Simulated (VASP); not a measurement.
Here is a VASP 6.6.1 calculation.

Contents of INCAR:

```
PREC = Accurate
ENCUT = 500
EDIFF = 1E-6
ISMEAR = 0
SIGMA = 0.1
LREAL = False
LASPH = True
NELM = 200
ALGO = Normal
ISIF = 2
LWAVE = False
LCHARG = False
ISPIN = 2
MAGMOM = 1 1 1
LORBIT = 11
LMAXMIX = 4
GGA = PE
NBANDS = 32
GGA_COMPAT = False
```

File KPOINTS:

```
regular mesh
0
Gamma
  6 6 6
```

Contents of POSCAR:

```
Ru2Rh
1.0
    4.2934543801      0.0000000000      0.0000000000
   -2.1467271900      3.7182405631      0.0000000000
    0.0000000000      0.0000000000      2.6788617997
Ru Rh
2 1
Direct
    0.3333333333      0.6666666667      0.5000000000
    0.6666666667      0.3333333333      0.5000000000
    0.0000000000      0.0000000000      0.0000000000
```

Potentials or basis: VASP PAW PBE potentials, release 64 (Ru_pv, Rh_pv).

Run with:

```sh
$ cat potpaw_PBE.64/Ru_pv/POTCAR potpaw_PBE.64/Rh_pv/POTCAR > POTCAR
$ mpirun -np 1 vasp_std > vasp.out
```

Predict the pressure.

0.0 GPa.

Predict the net moment.

0.00 μB per cell.

Stress tensor (GPa, compression positive):
```
-0.08  0.00  0.00
 0.00 -0.08  0.00
 0.00  0.00  0.20
```

Caveat: the k points lie up to 0.39 Å⁻¹ apart.

Cost: the PBE single point behind this (3 atoms in its input) took 57 s of wall time on one MPI rank of Intel Xeon 8481C. The host was shared with other jobs.
